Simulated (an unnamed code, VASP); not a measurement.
One calculation of Ca, two programs

Contents of INCAR:

```
SYSTEM = Ca
PREC     = Accurate       ! precision mode
ENCUT    = 520            ! plane-wave cutoff, eV
EDIFF    = 1E-6           ! SCF threshold, eV
ISMEAR   = 0              ! smearing method
SIGMA    = 0.1            ! smearing width, eV
LREAL    = .FALSE.        ! projectors in reciprocal space
LASPH    = .TRUE.         ! aspherical terms in the spheres
NELM     = 80             ! most SCF steps
ALGO     = Fast           ! electronic algorithm
ISIF     = 2              ! what is computed and relaxed
LWAVE    = .FALSE.        ! write WAVECAR
LCHARG   = .TRUE.         ! write CHGCAR
GGA      = PS             ! functional
LELF     = .TRUE.         ! ELF
LVHAR    = .TRUE.       
NBANDS   = 17             ! bands
```

Contents of KPOINTS:

```
regular mesh
0
G
  6 6 6
  0 0 0
```

File POSCAR:

```
Ca
1.0
    2.4164811538      1.3951560447      4.4810745805
   -2.4164811538      1.3951560447      4.4810745805
    0.0000000000     -2.7903120893      4.4810745805
Ca
2
Direct
    0.2275400000      0.2275400000      0.2275400000
    0.7724600000      0.7724600000      0.7724600000
```

Input for the unnamed code:

```yaml
crystal:
  lattice:
    - [2.4164811538, 1.3951560447, 4.4810745805]
    - [-2.4164811538, 1.3951560447, 4.4810745805]
    - [0.0, -2.7903120893, 4.4810745805]
  atoms:
    - { symbol: Ca, position: [0.22754, 0.22754, 0.22754] }
    - { symbol: Ca, position: [0.77246, 0.77246, 0.77246] }
basis:
  ecutwfc: 420
kpoints:
  mp_grid: { grid: [6, 6, 6] }
hamiltonian:
  xc: pbesol
scf:
  occupations: { method: gaussian, width: 0.1 }
  lower_state_search: "off"
output:
  forces: true
  stress: true
  eigenvalues: true
```

Alike in both runs: task single point; functional PBEsol; k mesh 6 × 6 × 6; occupations gaussian, width 0.1 eV; no spin polarisation.

|  | VASP | unnamed code |
| --- | --- | --- |
| version | VASP 6.6.1 | unnamed code |
| potentials or method | VASP PAW PBE potentials, release 64 (Ca_sv) | scalar-relativistic, plane waves, PAW |
| plane-wave cutoff (eV) | 520 | 420 |
| valence electrons in the cell | 20 | 20 |

```tsv
	VASP	unnamed code	unnamed code less VASP
gap on the k mesh at the Fermi level (eV)	none	none	-
pressure (GPa)	-0.2	-0.2	+0.01
traceless stress, the component that is largest in VASP (GPa)	-0.53	-0.52	+0.011
rms of the force components (eV/Å)	0.812	0.811	-0.0008
```

VASP's potentials were made for PBE, not for PBEsol. Atom by atom the forces differ by 0.001 eV/Å (rms over components). A gap of «none» marks a metal or a gap that the smearing closes. With one functional, cell and mesh, what is left measures potentials, basis and numerics.
